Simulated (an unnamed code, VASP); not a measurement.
HC6: VASP beside the unnamed code

The input INCAR:

```
  ALGO = Normal
  DIPOL = 0.5 0.5 0.321
  EDIFF = 1E-7
  ENCUT = 520
  GGA = PE
  IDIPOL = 3
  ISIF = 2
  ISMEAR = 0
  LASPH = T
  LCHARG = F
  LDIPOL = T
  LREAL = F
  LWAVE = F
  NBANDS = 38
  NELM = 100
  PREC = Accurate
  SIGMA = 0.1
```

KPOINTS

```
k-points
0
Gamma
  6 3 1
```

File POSCAR:

```
HC6
1.0
    4.9326910638      0.0000000000      0.0000000000
    0.0000000000      8.5222964205      0.0000000000
    0.0000000000      0.0000000000     22.9416055954
C H
12 2
Direct
    0.0000000000      0.0000000000      0.1743557130
    0.5000000000      0.0000000000      0.1743557130
    0.2500000000      0.0000000000      0.2053898368
    0.7500000000      0.0000000000      0.2053898368
    0.2500000000      0.0000000000      0.2674580844
    0.7500000000      0.0000000000      0.2674580844
    0.0000000000      0.0000000000      0.2977124344
    0.5000000000      0.0000000000      0.2977124344
    0.0000000000      0.0000000000      0.3626190265
    0.5000000000      0.0000000000      0.3626190265
    0.2500000000      0.0000000000      0.3897550046
    0.7500000000      0.0000000000      0.3897550046
    0.1739765890      0.0000000000      0.5466751463
    0.3260234110      0.0000000000      0.5466751463
```

Input for the unnamed code:

```yaml
crystal:
  lattice:
    - [4.9326910638, 0.0, 0.0]
    - [0.0, 8.5222964205, 0.0]
    - [0.0, 0.0, 22.9416055954]
  atoms:
    - { symbol: C, position: [0.0, 0.0, 0.174355713] }
    - { symbol: C, position: [0.5, 0.0, 0.174355713] }
    - { symbol: C, position: [0.25, 0.0, 0.2053898368] }
    - { symbol: C, position: [0.75, 0.0, 0.2053898368] }
    - { symbol: C, position: [0.25, 0.0, 0.2674580844] }
    - { symbol: C, position: [0.75, 0.0, 0.2674580844] }
    - { symbol: C, position: [0.0, 0.0, 0.2977124344] }
    - { symbol: C, position: [0.5, 0.0, 0.2977124344] }
    - { symbol: C, position: [0.0, 0.0, 0.3626190265] }
    - { symbol: C, position: [0.5, 0.0, 0.3626190265] }
    - { symbol: C, position: [0.25, 0.0, 0.3897550046] }
    - { symbol: C, position: [0.75, 0.0, 0.3897550046] }
    - { symbol: H, position: [0.173976589, 0.0, 0.5466751463] }
    - { symbol: H, position: [0.326023411, 0.0, 0.5466751463] }
basis:
  ecutwfc: 420
kpoints:
  mp_grid: { grid: [6, 3, 1] }
hamiltonian:
  xc: pbe
  pseudopotentials: { kind: paw, paw: { folder: soft_1 } }
scf:
  occupations: { method: gaussian, width: 0.1 }
output:
  forces: true
  eigenvalues: true
efield:
  axis: 3
  dipole_correction: true
  ramp_width: 0.04
```

Alike in both runs: task single point; functional PBE; k mesh 6 × 3 × 1; occupations gaussian, width 0.1 eV; no spin polarisation.

|  | VASP | unnamed code |
| --- | --- | --- |
| version | VASP 6.6.1 | unnamed code |
| potentials or method | VASP PAW PBE potentials, release 64 (C, H) | scalar-relativistic, plane waves, PAW |
| plane-wave cutoff (eV) | 520 | 420 |
| valence electrons in the cell | 50 | 50 |

VASP gave:

```
gap on the k mesh at the Fermi level (eV) : 0.10
least direct gap on the mesh (eV)         : 0.10
rms of the force components (eV/Å)        : 0.878
```

Question: What did the unnamed code give for the same quantities?

Answer: gap on the k mesh at the Fermi level (eV): 0.09; least direct gap on the mesh (eV): 0.09; rms of the force components (eV/Å): 0.884.

Atom by atom the forces differ by 0.016 eV/Å (rms over components).

Time and hardware:

|  | VASP | unnamed code |
| --- | --- | --- |
| wall time | not given | 40 s |
| run on | 1 core | 1 thread |
| processor | AMD EPYC 7R13 (Zen 3) | Arm Neoverse V2 |
| launch command | `mpirun -np 1 vasp_std > vasp.out` | `dft run input.yaml --threads 1 --pin off --max-ram 3072MiB --backend cpu --events-out ev --progress --plain --runs-dir out` |

Each run was timed once on a shared host, so it is rough. A time includes anything else that the run computed. The unnamed code was a development build. These times show the scale of the cost.
